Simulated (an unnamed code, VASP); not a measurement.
## Al2O3 in VASP and in the unnamed code

Contents of POSCAR:

```
Al2O3
1.0
    2.3988000139      1.3849478338      4.4627087000
   -2.3988000139      1.3849478338      4.4627087000
    0.0000000000     -2.7698956675      4.4627087000
Al O
4 6
Direct
    0.0000000000      0.0000000000      0.0000000000
    0.5000000000      0.5000000000      0.5000000000
    0.6931981500      0.6931981500      0.6931981500
    0.3068018500      0.3068018500      0.3068018500
    0.3960377100      0.1079725200      0.7203614700
    0.8920274800      0.2796385300      0.6039622900
    0.2796385300      0.6039622900      0.8920274800
    0.7203614700      0.3960377100      0.1079725200
    0.1079725200      0.7203614700      0.3960377100
    0.6039622900      0.8920274800      0.2796385300
```

The input INCAR.step1:

```
SYSTEM = Al2O3
PREC = Accurate
ENCUT = 660
ISMEAR = 0
SIGMA = 0.1
LREAL = .False.
LASPH = .True.
NELM = 120
NBANDS = 35
GGA = PE
ALGO = Normal
EDIFF = 1E-5
LWAVE = .True.
LCHARG = .False.
GGA_COMPAT = .False.
```

File INCAR.step2:

```
SYSTEM = Al2O3
PREC = Accurate
ENCUT = 660
EDIFF = 1E-6
ISMEAR = 0
SIGMA = 0.1
LREAL = .False.
LASPH = .True.
NELM = 120
ALGO = Normal
ISIF = 2
LWAVE = .False.
LCHARG = .True.
METAGGA = R2SCAN
LMIXTAU = .True.
LELF = .True.
LVHAR = .True.
NBANDS = 35
ISTART = 1
GGA_COMPAT = .False.
```

KPOINTS

```
Automatic mesh
0
Gamma
  6 6 6
  0 0 0
```

Input for the unnamed code:

```yaml
crystal:
  lattice:
    - [2.3988000139, 1.3849478338, 4.4627087]
    - [-2.3988000139, 1.3849478338, 4.4627087]
    - [0.0, -2.7698956675, 4.4627087]
  atoms:
    - { symbol: Al, position: [0.0, 0.0, 0.0] }
    - { symbol: Al, position: [0.5, 0.5, 0.5] }
    - { symbol: Al, position: [0.69319815, 0.69319815, 0.69319815] }
    - { symbol: Al, position: [0.30680185, 0.30680185, 0.30680185] }
    - { symbol: O, position: [0.39603771, 0.10797252, 0.72036147] }
    - { symbol: O, position: [0.89202748, 0.27963853, 0.60396229] }
    - { symbol: O, position: [0.27963853, 0.60396229, 0.89202748] }
    - { symbol: O, position: [0.72036147, 0.39603771, 0.10797252] }
    - { symbol: O, position: [0.10797252, 0.72036147, 0.39603771] }
    - { symbol: O, position: [0.60396229, 0.89202748, 0.27963853] }
basis:
  ecutwfc: 500
kpoints:
  mp_grid: { grid: [6, 6, 6] }
hamiltonian:
  xc: r2scan
scf:
  occupations: { method: gaussian, width: 0.1 }
output:
  forces: true
  stress: true
  eigenvalues: true
```

Alike in both runs: task single point; functional r2SCAN; k mesh 6 × 6 × 6; occupations gaussian, width 0.1 eV; no spin polarisation.

|  | VASP | unnamed code |
| --- | --- | --- |
| version | VASP 6.6.1 | unnamed code |
| potentials or method | VASP PAW PBE potentials, release 64 (Al, O) | scalar-relativistic, plane waves, PAW |
| plane-wave cutoff (eV) | 660 | 500 |
| valence electrons in the cell | 48 | 48 |

```csv
,VASP,unnamed code,unnamed code less VASP
gap on the k mesh at the Fermi level (eV),6.96,6.94,-0.018
least direct gap on the mesh (eV),6.97,6.95,-0.018
pressure (GPa),0.0,0.8,+0.81
"traceless stress, the component that is largest in VASP (GPa)",-0.05,0.06,+0.107
rms of the force components (eV/Å),0.007,0.020,+0.0126
```

VASP's potentials were made for PBE, not for r2SCAN. Atom by atom the forces differ by 0.013 eV/Å (rms over components).

Cost of the runs:

- unnamed code: 10 s of wall time on 2 threads of an Arm Neoverse V2, started by `dft run input.yaml --threads 2 --pin off --max-ram 5120MiB --backend cpu --events-out ev --progress --plain --runs-dir out`.

Each time is that of a single run on a shared host, so it is rough. A run may also have computed things that aren't shown. The unnamed code was a development build.
